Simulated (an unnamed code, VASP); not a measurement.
**One calculation of MgSe, two programs**

INCAR

```
ALGO = Normal
EDIFF = 1E-6
ENCUT = 600
GGA = PS
GGA_COMPAT = F
ISIF = 2
ISMEAR = 0
LASPH = T
LCHARG = F
LREAL = F
LWAVE = F
NBANDS = 11
NELM = 120
PREC = Accurate
SIGMA = 0.01
```

KPOINTS

```
k-points
0
Gamma
  6 6 6
```

Contents of POSCAR:

```
MgSe
1.0
   -0.0286489863      2.9695676283      2.9982166146
    2.9695676283     -0.0286489863      2.9982166146
    2.9409186420      2.9409186420      0.0000000000
Mg Se
1 1
Direct
   -0.0018018216     -0.0018018216      0.0018018216
    0.2518018216      0.2518018216      0.2481981784
```

Input for the unnamed code:

```yaml
crystal:
  lattice:
    - [-0.0286489863, 2.9695676283, 2.9982166146]
    - [2.9695676283, -0.0286489863, 2.9982166146]
    - [2.940918642, 2.940918642, 0.0]
  atoms:
    - { symbol: Mg, position: [-0.0018018216, -0.0018018216, 0.0018018216] }
    - { symbol: Se, position: [0.2518018216, 0.2518018216, 0.2481981784] }
basis: {}
kpoints:
  mp_grid: { grid: [6, 6, 6] }
  band_path:
    path:
      - [0.0, 0.0, 0.0]
      - [0.0, 0.0, 0.0]
      - [0.0, 0.0, 0.0]
      - [0.0, 0.0, 0.0]
      - [0.0, 0.0, 0.0]
      - [0.0, 0.0, 0.0]
      - [0.0, 0.0, 0.0]
      - [0.0, 0.0, 0.0]
      - [0.0, 0.0, 0.0]
      - [0.0, 0.0, 0.0]
      - [0.0, 0.0, 0.0]
      - [0.0, 0.0, 0.0]
      - [0.0, 0.0, 0.0]
      - [0.0, 0.0, 0.0]
      - [0.0, 0.0, 0.0]
      - [0.0, 0.0, 0.0]
      - [0.0, 0.0, 0.0]
      - [0.0, 0.0, 0.0]
      - [0.0, 0.0, 0.0]
      - [0.0, 0.0, 0.0]
      - [0.0, 0.0, 0.0]
      - [0.0, 0.0, 0.0]
      - [0.0, 0.0, 0.0]
      - [0.0, 0.0, 0.0]
      - [0.0, 0.0, 0.0]
      - [0.0, 0.0, 0.0]
      - [0.3, 0.3, 0.0]
      - [0.3166666667, 0.3166666667, 0.0]
      - [0.3333333333, 0.3333333333, 0.0]
      - [0.35, 0.35, 0.0]
      - [0.3666666667, 0.3666666667, 0.0]
      - [0.3833333333, 0.3833333333, 0.0]
      - [0.4, 0.4, 0.0]
      - [0.4166666667, 0.4166666667, 0.0]
      - [0.4333333333, 0.4333333333, 0.0]
      - [0.45, 0.45, 0.0]
      - [0.4666666667, 0.4666666667, 0.0]
      - [0.4833333333, 0.4833333333, 0.0]
      - [0.5, 0.5, 0.0]
      - [0.0, 0.3, 0.3]
      - [0.0, 0.3166666667, 0.3166666667]
      - [0.0, 0.3333333333, 0.3333333333]
      - [0.0, 0.35, 0.35]
      - [0.0, 0.3666666667, 0.3666666667]
      - [0.0, 0.3833333333, 0.3833333333]
      - [0.0, 0.4, 0.4]
      - [0.0, 0.4166666667, 0.4166666667]
      - [0.0, 0.4333333333, 0.4333333333]
      - [0.0, 0.45, 0.45]
      - [0.0, 0.4666666667, 0.4666666667]
      - [0.0, 0.4833333333, 0.4833333333]
      - [0.0, 0.5, 0.5]
      - [0.5, 0.5, 0.5]
      - [0.5, 0.5, 0.5]
      - [0.5, 0.5, 0.5]
      - [0.5, 0.5, 0.5]
      - [0.5, 0.5, 0.5]
      - [0.5, 0.5, 0.5]
      - [0.5, 0.5, 0.5]
      - [0.5, 0.5, 0.5]
      - [0.5, 0.5, 0.5]
      - [0.5, 0.5, 0.5]
      - [0.5, 0.5, 0.5]
      - [0.5, 0.5, 0.5]
      - [0.5, 0.5, 0.5]
      - [0.0, 0.0, 0.5]
      - [0.0, 0.0, 0.5]
      - [0.0, 0.0, 0.5]
      - [0.0, 0.0, 0.5]
      - [0.0, 0.0, 0.5]
      - [0.0, 0.0, 0.5]
      - [0.0, 0.0, 0.5]
      - [0.0, 0.0, 0.5]
      - [0.0, 0.0, 0.5]
      - [0.0, 0.0, 0.5]
      - [0.0, 0.0, 0.5]
      - [0.0, 0.0, 0.5]
      - [0.0, 0.0, 0.5]
    npoints: 1
hamiltonian:
  xc: pbesol
  pseudopotentials: { kind: all_electron, lapw: {} }
scf:
  occupations: { method: fixed }
  n_extra_bands: 5
output:
  eigenvalues: true
```

Alike in both runs: task single point; functional PBEsol; k mesh 6 × 6 × 6; no spin polarisation.

```csv
,VASP,unnamed code
version,VASP 6.6.1,unnamed code
potentials or method,"VASP PAW PBE potentials, release 64 (Mg, Se), cutoff 600 eV","scalar-relativistic, all-electron LAPW"
occupations,"gaussian, width 0.01 eV",fixed
```

|  | VASP | unnamed code | unnamed code less VASP |
| --- | --- | --- | --- |
| gap on the k mesh at the Fermi level (eV) | 2.40 | 2.40 | -0.001 |
| least direct gap on the mesh (eV) | 2.40 | 2.40 | -0.001 |

VASP's potentials were made for PBE, not for PBEsol. The unnamed code ran all-electron here, and VASP with PAW potentials.

Cost of the runs:

|  | unnamed code | VASP |
| --- | --- | --- |
| wall time | 3.1 s | not given |
| run on | 4 threads | 1 core |
| processor | Intel Xeon 6975P-C (Granite Rapids) | Intel Xeon 8259CL |
| launch command | `dft run input.yaml --threads 4 --pin off --max-ram 10240MiB --backend cpu --events-out ev --progress --plain --runs-dir out` | `mpirun -np 1 vasp_std > vasp.out` |

Each run was timed once on a shared host, so it is rough. A time includes anything else that the run computed. The unnamed code was a development build. These times show the scale of the cost.
